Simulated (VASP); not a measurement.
# Cr in VASP: notebook, part 2 of 2

VASP 6.6.1.

### Step 3. Electric field gradients, PBE, collinear spin, ferromagnetic start (equal xy, yz and zx shear strains of -1.5 %)

The input, INCAR:

```
SYSTEM = Cr
PREC = Accurate
ENCUT = 520
EDIFF = 1E-8
ISMEAR = -1
SIGMA = 0.05
LREAL = .FALSE.
LASPH = .TRUE.
NELM = 150
ALGO = Normal
ISIF = 2
LWAVE = .FALSE.
LCHARG = .FALSE.
ISPIN = 2
MAGMOM = 3
LORBIT = 11
LMAXMIX = 4
GGA = PE
LEFG = .TRUE.
NBANDS = 16
```

The input, KPOINTS:

```
Automatic mesh
0
G
  16 16 16
  0 0 0
```

The input, POSCAR:

```
Cr
1.0
    2.3406740647     -0.0175550555     -0.0175550555
   -0.0175550555      2.3406740647     -0.0175550555
   -0.0175550555     -0.0175550555      2.3406740647
Cr
1
Direct
    0.0000000000      0.0000000000      0.0000000000
```

Potentials or basis: VASP PAW PBE potentials, release 64 (Cr_pv).

On the command line:

```bash
$ cat potpaw_PBE.64/Cr_pv/POTCAR > POTCAR
$ mpirun -np 1 vasp_std > vasp.out
```

OUTCAR:

```text
SYSTEM = Cr
   PREC = Accurate
   ENCUT = 520
   EDIFF = 1E-8
   ISMEAR = -1
   LREAL = .FALSE.
   LASPH = .TRUE.
   NELM = 150
   ISIF = 2
   ISPIN = 2
   LORBIT = 11
   GGA = PE

 ion  position               nearest neighbor table
   1  0.000  0.000  0.000-

  LATTYP: Found a trigonal (rhomboedric) cell.
 ALAT       =     2.3408057239
 COS(alpha) =    -0.0149420690

  Lattice vectors:

 A1 = (   2.3406740647,  -0.0175550555,  -0.0175550555)
 A2 = (  -0.0175550555,   2.3406740647,  -0.0175550555)
 A3 = (  -0.0175550555,  -0.0175550555,   2.3406740647)

Analysis of symmetry for initial positions (statically):
=====================================================================
 Subroutine PRICEL returns:
 Original cell was already a primitive cell.

 Routine SETGRP: Setting up the symmetry group for a
 trigonal (rhombohedral) supercell.

 Subroutine GETGRP returns: Found 12 space group operations
 (whereof 12 operations were pure point group operations)
[... 1122 lines left out ...]
    -0.017555055 -0.017555055  2.340674065     0.003228784  0.003228784  0.427275791

 POSITION                                       TOTAL-FORCE (eV/Angst)
 -----------------------------------------------------------------------------------
      0.00000      0.00000      0.00000         0.000000      0.000000      0.000000
 -----------------------------------------------------------------------------------
    total drift:                                0.000000      0.000000      0.000000

  FREE ENERGIE OF THE ION-ELECTRON SYSTEM (eV)
  ---------------------------------------------------
  free  energy   TOTEN  =        -8.5101269438 eV

  energy  without entropy=       -8.4988350145  energy(sigma->0) =       -8.50448098

 Electric field gradients (V/A^2)
---------------------------------------------------------------------
 ion       V_xx      V_yy      V_zz      V_xy      V_xz      V_yz
---------------------------------------------------------------------
   1      -0.000    -0.000    -0.000     0.679     0.679     0.679
---------------------------------------------------------------------

 Electric field gradients after diagonalization (V/A^2)
 (convention: |V_zz| > |V_xx| > |V_yy|)
----------------------------------------------------------------------
 ion       V_xx      V_yy      V_zz     asymmetry (V_yy - V_xx)/ V_zz
----------------------------------------------------------------------
   1      -0.679    -0.679     1.358       0.000
----------------------------------------------------------------------

           NMR quadrupolar parameters

 Cq : quadrupolar parameter    Cq=e*Q*V_zz/h
 eta: asymmetry parameters     (V_yy - V_xx)/ V_zz
 Q  : nuclear electric quadrupole moment in mb (millibarn)
----------------------------------------------------------------------
 ion       Cq(MHz)       eta       Q (mb)
----------------------------------------------------------------------
   1       0.003       0.000       1.000
----------------------------------------------------------------------

 total charge

# of ion       s       p       d       tot
------------------------------------------
    1        0.443   6.298   4.339  11.080

 magnetization (x)

# of ion       s       p       d       tot
------------------------------------------
    1        0.000   0.000   0.000   0.000
```

OSZICAR:

```text
N       E                     dE             d eps       ncg     rms          rms(c)
DAV:   1     0.851127438702E+02    0.85113E+02   -0.62934E+03 27288   0.845E+02
DAV:   2    -0.679999561047E+01   -0.91913E+02   -0.87187E+02 28464   0.245E+02
DAV:   3    -0.837715268020E+01   -0.15772E+01   -0.15736E+01 30528   0.359E+01
DAV:   4    -0.838336695598E+01   -0.62143E-02   -0.62141E-02 29728   0.223E+00
DAV:   5    -0.838341933550E+01   -0.52380E-04   -0.52380E-04 30768   0.185E-01    0.147E+01
DAV:   6    -0.843085399115E+01   -0.47435E-01   -0.18546E+00 29256   0.189E+01    0.340E+00
DAV:   7    -0.849948608589E+01   -0.68632E-01   -0.98433E-02 28096   0.277E+00    0.237E+00
DAV:   8    -0.851053678701E+01   -0.11051E-01   -0.50834E-03 30280   0.903E-01    0.895E-01
DAV:   9    -0.850941165165E+01    0.11251E-02   -0.38808E-03 29656   0.637E-01    0.289E-01
DAV:  10    -0.851005689164E+01   -0.64524E-03   -0.50930E-04 27976   0.271E-01    0.847E-02
DAV:  11    -0.851011669859E+01   -0.59807E-04   -0.46757E-05 30792   0.656E-02    0.336E-02
DAV:  12    -0.851012838740E+01   -0.11689E-04   -0.12243E-05 27448   0.241E-02    0.844E-03
DAV:  13    -0.851012737520E+01    0.10122E-05   -0.10482E-06 30464   0.921E-03    0.287E-03
DAV:  14    -0.851012704323E+01    0.33197E-06   -0.17045E-07 28432   0.427E-03    0.984E-04
DAV:  15    -0.851012695427E+01    0.88959E-07   -0.22176E-08 27296   0.127E-03    0.216E-04
DAV:  16    -0.851012694259E+01    0.11681E-07   -0.18046E-09 14264   0.410E-04    0.133E-04
DAV:  17    -0.851012694382E+01   -0.12294E-08   -0.20706E-10 13824   0.142E-04
   1 F= -.85101269E+01 E0= -.85044810E+01  d E =-.112919E-01  mag=    -0.0000
```

Run time: 59 s. Hardware: 1 thread of Intel Xeon 6975P-C (Granite Rapids), shared host; peak memory 0.22 GiB.

Results:

```
Free energy                                           : -8.5101 eV
Pressure                                              : -0.2 GPa
Band gap on the k mesh                                : zero (filled and empty bands overlap)
Net moment                                            : 0.00 μB per cell
Largest electric field gradient by atom               : Cr +1.4 V/Å²
Valence electrons inside the program's atomic spheres : Cr 11.08
```

Stress tensor (GPa, compression positive):
```
-0.24 -1.77 -1.77
-1.77 -0.24 -1.77
-1.77 -1.77 -0.24
```

Levels at points of the mesh, in eV from the Fermi level:
Spin up:
| k point | band 4 | band 5 | band 6 | band 7 | band 8 | band 9 |
| --- | --- | --- | --- | --- | --- | --- |
| (0.00, 0.00, 0.00) | -7.33 | -3.15 | -3.15 | 2.45 | 2.48 | 2.48 |
| (0.50, 0.00, 0.00) | -3.08 | -2.39 | -0.67 | 0.51 | 0.54 | 2.64 |
| (0.50, 0.50, 0.00) | -4.51 | -1.67 | 0.92 | 0.97 | 3.73 | 5.98 |
| (0.50, 0.50, 0.50) | -2.95 | -2.95 | -2.77 | 3.83 | 3.83 | 7.53 |
Spin down:
```tsv
k point	band 4	band 5	band 6	band 7	band 8	band 9
(0.00, 0.00, 0.00)	-7.33	-3.15	-3.15	2.45	2.48	2.48
(0.50, 0.00, 0.00)	-3.08	-2.39	-0.67	0.51	0.54	2.64
(0.50, 0.50, 0.00)	-4.50	-1.67	0.92	0.97	3.73	5.98
(0.50, 0.50, 0.50)	-2.95	-2.95	-2.77	3.83	3.83	7.53
```

Electric field gradients, principal values (V/Å²):
| atom | least | middle | greatest (by size) |
| --- | --- | --- | --- |
| 1 Cr | -0.679 | -0.679 | 1.358 |

Caveat: the cell differs from its parent crystal (equal xy, yz and zx shear strains of -1.5 %); without QUAD_EFG the Cq values of the log hold for a quadrupole moment of 1 mb, not for the nuclei.
